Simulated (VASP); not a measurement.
BAs, 16 atoms in the cell. The typed cell holds 16 atoms: a = 6.765 Å, b = 6.765 Å, c = 6.765 Å, α = 60.00°, β = 60.00°, γ = 60.00°. 

| Quantity | Value |
| --- | --- |
| Program | VASP 6.6.1 |
| Task | single point |
| Functional | PBEsol |
| Potentials or basis | VASP PAW PBE potentials, release 64 (B, As) |
| Cutoff | 520 eV |
| k mesh | 2 × 2 × 2 |
| Occupations | fermi-dirac, width 0.112 eV |
| Spin | no spin polarisation |
| Dipole correction | no |
| Further INCAR settings | LREAL = Auto; ALGO = Normal; EDIFF = 1e-07; NBANDS = 46 |

Potentials or basis: VASP PAW PBE potentials, release 64 (B, As).

Launch:

```sh
$ cat potpaw_PBE.64/B/POTCAR potpaw_PBE.64/As/POTCAR > POTCAR
$ mpirun -np 1 vasp_std > vasp.out
```

Hardware: 1 thread of AMD EPYC 7R13 Processor (Zen 3), on a shared host.

Task: How long does it take, and how much memory?

Result: It took 100 s on 1 thread of AMD EPYC 7R13 Processor (Zen 3) (shared host), peak memory 0.32 GiB. Counts: scf iterations 14, k points 8.
